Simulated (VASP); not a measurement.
# NaF in VASP: single point with PBEsol

Aim: the single point of NaF with PBEsol.

All numbers are computed with VASP 6.6.1; they aren't measurements. Logs are shortened: lines on timing, memory, paths and dates and some standing lists are left out, and cuts for length are marked.

### Step 1. The cell of the first run

The cell holds a wire or tube with vacuum around it, 4 atoms: a = 11.200 Å, b = 9.300 Å, c = 4.274 Å, α = 90.00°, β = 90.00°, γ = 90.00°.

### Step 2. Single point, PBEsol, collinear spin

INCAR

```
SYSTEM = NaF
PREC = Accurate
ENCUT = 520
EDIFF = 1E-6
ISMEAR = 0
SIGMA = 0.05
LREAL = .FALSE.
LASPH = .TRUE.
NELM = 200
ALGO = Normal
ISIF = 2
LWAVE = .FALSE.
LCHARG = .FALSE.
ISPIN = 2
MAGMOM = 0.5 0.5 0.5 0.5
LORBIT = 11
GGA = PS
NBANDS = 26
GGA_COMPAT = .FALSE.
```

KPOINTS

```
regular mesh
0
G
  1 1 15
  0 0 0
```

POSCAR

```
NaF
1.0
   11.2000000000      0.0000000000      0.0000000000
    0.0000000000      9.3000000000      0.0000000000
    0.0000000000      0.0000000000      4.2735903027
Na F
2 2
Direct
    0.4026819067      0.5000000000      0.0000000000
    0.5973180933      0.5000000000      0.5000000000
    0.3966131120      0.5000000000      0.5000000000
    0.6033868880      0.5000000000      0.0000000000
```

Potentials or basis: VASP PAW PBE potentials, release 64 (Na_pv, F).

Started as:

```bash
> cat potpaw_PBE.64/Na_pv/POTCAR potpaw_PBE.64/F/POTCAR > POTCAR
> mpirun -np 1 vasp_std > vasp.out
```

OUTCAR:

```text
SYSTEM = NaF
   PREC = Accurate
   ENCUT = 520
   EDIFF = 1E-6
   ISMEAR = 0
   LREAL = .FALSE.
   LASPH = .TRUE.
   NELM = 200
   ISIF = 2
   ISPIN = 2
   LORBIT = 11
   GGA = PS

 ion  position               nearest neighbor table
   1  0.403  0.500  0.000-   3 2.14   3 2.14   4 2.25
   2  0.597  0.500  0.500-   4 2.14   4 2.14   3 2.25
   3  0.397  0.500  0.500-   1 2.14   1 2.14   2 2.25
   4  0.603  0.500  0.000-   2 2.14   2 2.14   1 2.25

  LATTYP: Found a simple orthorhombic cell.
 ALAT       =     4.2735903027
 B/A-ratio  =     2.1761561922
 C/A-ratio  =     2.6207472422

  Lattice vectors:

 A1 = (   0.0000000000,   0.0000000000,  -4.2735903027)
 A2 = (   0.0000000000,   9.3000000000,   0.0000000000)
 A3 = (  11.2000000000,   0.0000000000,   0.0000000000)

Analysis of symmetry for initial positions (statically):
=====================================================================
 Subroutine PRICEL returns:
 Original cell was already a primitive cell.

 Routine SETGRP: Setting up the symmetry group for a
 simple orthorhombic supercell.

 Subroutine GETGRP returns: Found  8 space group operations
 (whereof  4 operations were pure point group operations)
 out of a pool of  8 trial point group operations.

The static configuration has the point symmetry C_2v.
 The point group associated with its full space group is D_2h.

Analysis of symmetry for dynamics (positions and initial velocities):
=====================================================================
 Subroutine PRICEL returns:
 Original cell was already a primitive cell.

 Routine SETGRP: Setting up the symmetry group for a
 simple orthorhombic supercell.

 Subroutine GETGRP returns: Found  8 space group operations
 (whereof  4 operations were pure point group operations)
 out of a pool of  8 trial point group operations.

The dynamic configuration has the point symmetry C_2v.
 The point group associated with its full space group is D_2h.

Analysis of structural, dynamic, and magnetic symmetry:
=====================================================================
 Subroutine PRICEL returns:
 Original cell was already a primitive cell.

 Routine SETGRP: Setting up the symmetry group for a
 simple orthorhombic supercell.

 Subroutine GETGRP returns: Found  8 space group operations
 (whereof  4 operations were pure point group operations)
 out of a pool of  8 trial point group operations.

The overall configuration has the point symmetry C_2v.
 The point group associated with its full space group is D_2h.

 Subroutine INISYM returns: Found  8 space group operations
 (whereof  4 operations are pure point group operations),
 and found     1 'primitive' translations

----------------------------------------------------------------------------------------

                                     Primitive cell

  volume of cell :     445.1372

  direct lattice vectors                    reciprocal lattice vectors
    11.200000000  0.000000000  0.000000000     0.089285714  0.000000000  0.000000000
     0.000000000  9.300000000  0.000000000     0.000000000  0.107526882  0.000000000
     0.000000000  0.000000000  4.273590303     0.000000000  0.000000000  0.233995289

  length of vectors
    11.200000000  9.300000000  4.273590303     0.089285714  0.107526882  0.233995289

  position of ions in fractional coordinates (direct lattice)
     0.402681907  0.500000000  0.000000000
     0.597318093  0.500000000  0.500000000
     0.396613112  0.500000000  0.500000000
     0.603386888  0.500000000  0.000000000

  ion indices of the primitive-cell ions
   primitive index   ion index
                 1           1
                 2           2
                 3           3
                 4           4

----------------------------------------------------------------------------------------

 KPOINTS: regular mesh

Automatic generation of k-mesh.
 Grid dimensions read from file:
 generate k-points for:    1    1   15

 Generating k-lattice:

  Cartesian coordinates                     Fractional coordinates (reciprocal lattice)
     0.089285714  0.000000000  0.000000000     1.000000000  0.000000000  0.000000000
     0.000000000  0.107526882  0.000000000     0.000000000  1.000000000  0.000000000
     0.000000000  0.000000000  0.015599686     0.000000000  0.000000000  0.066666667

  Length of vectors
     0.089285714  0.107526882  0.015599686

  Shift w.r.t. Gamma in fractional coordinates (k-lattice)
     0.000000000  0.000000000  0.000000000

 Subroutine IBZKPT returns following result:
 ===========================================

 Found      8 irreducible k-points:

 Following reciprocal coordinates:
            Coordinates               Weight
  0.000000  0.000000  0.000000      1.000000
  0.000000  0.000000  0.066667      2.000000
  0.000000  0.000000  0.133333      2.000000
  0.000000  0.000000  0.200000      2.000000
  0.000000  0.000000  0.266667      2.000000
  0.000000  0.000000  0.333333      2.000000
  0.000000  0.000000  0.400000      2.000000
  0.000000  0.000000  0.466667      2.000000
   k-points           NKPTS =      8   k-points in BZ     NKDIM =      8   number of bands    NBANDS=     26
   number of dos      NEDOS =    301   number of ions     NIONS =      4
   total plane-waves  NPLWV = 188160
   dimension x,y,z NGX =    84 NGY =   70 NGZ =   32
   dimension x,y,z NGXF=   168 NGYF=  140 NGZF=   64
   ions per type =               2   2
   NGX,Y,Z   is equivalent  to a cutoff of  12.47, 12.51, 12.45 a.u.
   NGXF,Y,Z  is equivalent  to a cutoff of  24.94, 25.03, 24.90 a.u.
 SYSTEM =  NaF
   PREC   = accura    normal or accurate (medium, high low for compatibility)
   ISTART =      0    job   : 0-new  1-cont  2-samecut
   ICHARG =      2    charge: 1-file 2-atom 10-const
   ISPIN  =      2    spin polarized calculation?
   LNONCOLLINEAR =      F non collinear calculations
   LSORBIT =      F    spin-orbit coupling
   LASPH  =      T    aspherical Exc in radial PAW
   ENCUT  =  520.0 eV  38.22 Ry    6.18 a.u.  20.82 17.29  7.95*2*pi/ulx,y,z
   NELM   =    200;   NELMIN=  2; NELMDL= -5     # of ELM steps
   EDIFF  = 0.1E-05   stopping-criterion for ELM
   LREAL  =      F    real-space projection
[... 7 lines left out ...]
   TEBEG  =    0.0;   TEEND  =   0.0 temperature during run
   PSTRESS=    0.0 pullay stress
   NELECT =      28.0000    total number of electrons
   NUPDOWN=      -1.0000    fix difference up-down
   EMIN   =  10.00;   EMAX   =-10.00  energy-range for DOS
   EFERMI =   0.00;   METHOD = LEGACY
   ISMEAR =     0;   SIGMA  =   0.05  broadening in eV -4-tet -1-fermi 0-gaus
   EFERMI_NEDOS =   21; number of points for ismear=-14 and -15
   IALGO  =     38    algorithm
   IMIX   =      4    mixing-type and parameters
     AMIX     =   0.40;   BMIX     =  1.00
     AMIX_MAG =   1.60;   BMIX_MAG =  1.00
  volume/ion in A,a.u.               =     111.28       750.98
  Fermi-wavevector in a.u.,A,eV,Ry     =   0.651073  1.230349  5.767452  0.423896
  Thomas-Fermi vector in A             =   1.720555
   LORBIT       =     11    0 simple, 1 ext, 2 COOP (PROOUT), +10 PAW based schemes
   GGA     = PS    functional components
   LHFCALC =     F    Hartree Fock is set to
   AEXX    =    0.0000 exact exchange contribution
   IVDW    =     0    specifies the selected vdW correction
   LEPSILON=     F    determine dielectric tensor
   LRPA    =     F    only Hartree local field effects (RPA)
 spin polarized calculation
 Gauss-broadening in eV      SIGMA  =   0.05
  energy-cutoff  :      520.00
  volume of cell :      445.14
 maximum number of plane-waves:     12028
 NGX is ok and might be reduce to    84

 number of electron      27.9999970 magnetization       0.0000216

 number of electron      27.9999970 magnetization      -0.0000149

 Free energy of the ion-electron system (eV)
  ---------------------------------------------------
  ext. energy  EPLUGINS =         0.00000000
  ---------------------------------------------------
  free energy    TOTEN  =       -16.10421065 eV

  energy without entropy =      -16.10421065  energy(sigma->0) =      -16.10421065

 E-fermi :  -5.8200     XC(G=0):  -1.8175

 val. band max:       -6.0791580043   @ k =   0.0000   0.0000   0.0000
 cond. band min:      -0.6463616490   @ k =   0.0000   0.0000   0.0000
 fundamental gap:      5.4327963553
 Fermi energy:        -5.8199515298

 spin component 1

 k-point     1 :       0.0000    0.0000    0.0000
  band No.  band energies     occupation
      1     -26.0223      1.00000
      2     -26.0162      1.00000
      3     -26.0007      1.00000
      4     -25.9705      1.00000
      5     -25.8747      1.00000
      6     -25.8125      1.00000
[... 18 lines left out ...]
     25       4.3130      0.00000
     26       5.5729      0.00000

 k-point     2 :       0.0000    0.0000    0.0667
  band No.  band energies     occupation
      1     -26.0282      1.00000
      2     -26.0160      1.00000
      3     -26.0008      1.00000
      4     -25.9865      1.00000
      5     -25.8737      1.00000
      6     -25.8240      1.00000
[... 18 lines left out ...]
     25       4.3452      0.00000
     26       5.6093      0.00000

 k-point     3 :       0.0000    0.0000    0.1333
  band No.  band energies     occupation
      1     -26.0482      1.00000
      2     -26.0281      1.00000
      3     -26.0154      1.00000
      4     -26.0012      1.00000
      5     -25.8728      1.00000
      6     -25.8505      1.00000
[... 108 lines left out ...]
 k-point     7 :       0.0000    0.0000    0.4000
  band No.  band energies     occupation
      1     -26.2270      1.00000
      2     -26.2210      1.00000
      3     -26.0100      1.00000
      4     -26.0052      1.00000
      5     -25.8961      1.00000
      6     -25.8846      1.00000
[... 18 lines left out ...]
     25       3.9672      0.00000
     26       3.9949      0.00000

 k-point     8 :       0.0000    0.0000    0.4667
  band No.  band energies     occupation
      1     -26.2450      1.00000
      2     -26.2429      1.00000
      3     -26.0083      1.00000
      4     -26.0067      1.00000
      5     -25.8935      1.00000
      6     -25.8893      1.00000
[... 18 lines left out ...]
     25       4.0520      0.00000
     26       4.2607      0.00000
 Fermi energy:        -5.8199515298

 spin component 2

 k-point     1 :       0.0000    0.0000    0.0000
  band No.  band energies     occupation
      1     -26.0223      1.00000
      2     -26.0162      1.00000
      3     -26.0007      1.00000
      4     -25.9705      1.00000
      5     -25.8747      1.00000
      6     -25.8125      1.00000
[... 18 lines left out ...]
     25       4.3216      0.00000
     26       5.5818      0.00000

 k-point     2 :       0.0000    0.0000    0.0667
  band No.  band energies     occupation
      1     -26.0282      1.00000
      2     -26.0160      1.00000
      3     -26.0008      1.00000
      4     -25.9865      1.00000
      5     -25.8737      1.00000
      6     -25.8240      1.00000
[... 18 lines left out ...]
     25       4.3537      0.00000
     26       5.6182      0.00000

 k-point     3 :       0.0000    0.0000    0.1333
  band No.  band energies     occupation
      1     -26.0482      1.00000
      2     -26.0281      1.00000
      3     -26.0154      1.00000
      4     -26.0012      1.00000
      5     -25.8728      1.00000
      6     -25.8505      1.00000
[... 108 lines left out ...]
 k-point     7 :       0.0000    0.0000    0.4000
  band No.  band energies     occupation
      1     -26.2270      1.00000
      2     -26.2210      1.00000
      3     -26.0100      1.00000
      4     -26.0052      1.00000
      5     -25.8961      1.00000
      6     -25.8846      1.00000
[... 18 lines left out ...]
     25       3.9743      0.00000
     26       4.0160      0.00000

 k-point     8 :       0.0000    0.0000    0.4667
  band No.  band energies     occupation
      1     -26.2450      1.00000
      2     -26.2429      1.00000
      3     -26.0083      1.00000
      4     -26.0067      1.00000
      5     -25.8935      1.00000
      6     -25.8893      1.00000
[... 18 lines left out ...]
     25       4.0538      0.00000
     26       4.2687      0.00000

------------------------ aborting loop because EDIFF is reached ----------------------------------------

  FORCE on cell =-STRESS in cart. coord.  units (eV):
  Direction    XX          YY          ZZ          XY          YZ          ZX
  --------------------------------------------------------------------------------------
  -------------------------------------------------------------------------------------
  Total       -0.3974312     -0.0899932     -0.6296408      0.0000000      0.0000000      0.0000000
  in kB       -1.4304696     -0.3239115     -2.2662592      0.0000000      0.0000000      0.0000000
  external PRESSURE =      -1.3402134 kB  Pullay stress =       0.0000000 kB

 VOLUME and BASIS-vectors are now :
 -----------------------------------------------------------------------------
  energy-cutoff  :      520.00
  volume of cell :      445.14
      direct lattice vectors                 reciprocal lattice vectors
    11.200000000  0.000000000  0.000000000     0.089285714  0.000000000  0.000000000
     0.000000000  9.300000000  0.000000000     0.000000000  0.107526882  0.000000000
     0.000000000  0.000000000  4.273590303     0.000000000  0.000000000  0.233995289

 POSITION                                       TOTAL-FORCE (eV/Angst)
 -----------------------------------------------------------------------------------
      4.51004      4.65000      0.00000         0.054961      0.000000      0.000000
      6.68996      4.65000      2.13680        -0.054961      0.000000      0.000000
      4.44207      4.65000      2.13680         0.079480      0.000000      0.000000
      6.75793      4.65000      0.00000        -0.079480      0.000000      0.000000
 -----------------------------------------------------------------------------------
    total drift:                                0.000000      0.000000     -0.000000

  FREE ENERGIE OF THE ION-ELECTRON SYSTEM (eV)
  ---------------------------------------------------
  free  energy   TOTEN  =       -16.1042106528 eV

  energy  without entropy=      -16.1042106528  energy(sigma->0) =      -16.10421065

 total charge

# of ion       s       p       d       tot
------------------------------------------
    1        0.050   5.993   0.000   6.043
    2        0.050   5.993   0.000   6.043
    3        1.726   4.355   0.000   6.081
    4        1.726   4.355   0.000   6.081
--------------------------------------------------
tot          3.552  20.697   0.000  24.249

 magnetization (x)

# of ion       s       p       d       tot
------------------------------------------
    1       -0.000   0.000   0.000   0.000
    2       -0.000   0.000   0.000   0.000
    3        0.000   0.000   0.000   0.000
    4        0.000   0.000   0.000   0.000
--------------------------------------------------
tot          0.000   0.000   0.000   0.000
```

Run time: 8.9 min. Hardware: 1 thread of Intel Xeon 8259CL, shared host; peak memory 0.66 GiB.

Results:

```
Free energy                                           : -16.1042 eV
Largest force                                         : 0.079 eV/Å
Band gap on the k mesh                                : 5.43 eV
Net moment                                            : 0.00 μB per cell
Valence electrons inside the program's atomic spheres : Na 6.04; F 6.08
```

Forces in eV/Å, atoms in the order of the input:
```
Na   0.055  0.000  0.000
Na  -0.055  0.000  0.000
F    0.079  0.000  0.000
F   -0.079  0.000  0.000
```

Levels at points of the mesh, in eV from the valence-band top:
Spin up:
| k point | band 10 | band 11 | band 12 | band 13 | band 14 | band 15 | band 16 | band 17 | band 18 | band 19 |
| --- | --- | --- | --- | --- | --- | --- | --- | --- | --- | --- |
| (0.00, 0.00, 0.00) | -0.48 | -0.24 | -0.14 | -0.05 | 0.00 | 5.43 | 6.64 | 7.08 | 7.19 | 7.65 |
Spin down:
| k point | band 12 | band 13 | band 14 | band 15 | band 16 | band 17 |
| --- | --- | --- | --- | --- | --- | --- |
| (0.00, 0.00, 0.00) | -0.14 | -0.05 | 0.00 | 5.44 | 6.64 | 7.10 |

Caveat: the PAW data sets were made with another functional, which shifts forces and pressure a little.
